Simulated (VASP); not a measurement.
A run of VASP 6.6.1 is set up as follows.

File INCAR:

```
SYSTEM = Ag
  PREC = Accurate
  ENCUT = 520
  EDIFF = 1E-6
  ISMEAR = 0
  SIGMA = 0.15
  LREAL = .FALSE.
  LASPH = .TRUE.
  NELM = 80
  ALGO = Fast
  ISIF = 2
  LWAVE = .FALSE.
  LCHARG = .FALSE.
  GGA = PE
  NBANDS = 12
```

KPOINTS

```
Automatic mesh
0
G
  20 20 20
  0 0 0
```

Contents of POSCAR:

```
Ag
1.0
    0.0000000000      2.0941775000      2.0941775000
    2.0941775000      0.0000000000      2.0941775000
    2.0941775000      2.0941775000      0.0000000000
Ag
1
Direct
    0.0000000000      0.0000000000      0.0000000000
```

Potentials or basis: VASP PAW PBE potentials, release 64 (Ag).

Run with:

```sh
$ cat potpaw_PBE.64/Ag/POTCAR > POTCAR
$ mpirun -np 1 vasp_std > vasp.out
```

Predict the band gap on the k mesh.

zero (an odd number of electrons rules out a gap without spin polarisation).

What does it give for the pressure?

-2.5 GPa.

Caveat: the cell differs from its parent crystal (strain +0.025 along x and y, +0.025 along z).

Timing: the PBE single point behind this took 50 s on one MPI rank of Intel Xeon Platinum 8375C (Ice Lake). The host was shared with other jobs.
